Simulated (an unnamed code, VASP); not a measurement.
# One calculation of SiC, two programs

```xyz
8
Lattice="-1.5388 -2.6652 0.0000 1.5388 -2.6652 0.0000 0.0000 -4.4419 10.0768" Properties=species:S:1:pos:R:3 pbc="T T T"
Si    0.0000   -1.7768    5.9860
Si    0.0000   -3.5537    0.9476
Si    0.0000    0.0000    3.4673
Si    0.0000    0.0000    8.5057
C     0.0000   -1.7768    4.0912
C     0.0000   -3.5537    9.1296
C    -1.5388   -2.6652    1.5787
C    -1.5388   -2.6652    6.6171
```

Alike in both runs: task single point; functional r2SCAN; k mesh 8 × 8 × 3; occupations gaussian, width 0.05 eV; no spin polarisation.

```csv
,VASP,unnamed code
version,VASP 6.6.1,unnamed code
potentials or method,"VASP PAW PBE potentials, release 64 (Si, C)","scalar-relativistic, plane waves, PAW"
plane-wave cutoff (eV),520,500
valence electrons in the cell,32,32
```

|  | VASP | unnamed code | unnamed code less VASP |
| --- | --- | --- | --- |
| gap on the k mesh at the Fermi level (eV) | 1.73 | 1.72 | -0.010 |
| least direct gap on the mesh (eV) | 2.99 | 2.97 | -0.012 |
| pressure (GPa) | -0.9 | -0.7 | +0.16 |
| traceless stress, the component that is largest in VASP (GPa) | -13.63 | -13.57 | +0.061 |
| rms of the force components (eV/Å) | 0.694 | 0.693 | -0.0010 |

VASP's potentials were made for PBE, not for r2SCAN. Atom by atom the forces differ by 0.005 eV/Å (rms over components).

Cost of the runs:

- unnamed code: 4.8 s of wall time on 2 threads of an AMD EPYC 9R45 (Zen 5), started by `dft run input.yaml --threads 2 --pin off --max-ram 5120MiB --backend cpu --events-out ev --progress --plain --runs-dir out`.

Each run was timed once on a host shared with other jobs, which can slow it. A run may also have computed things that aren't shown. The unnamed code was a development build. These times show the scale of the cost.
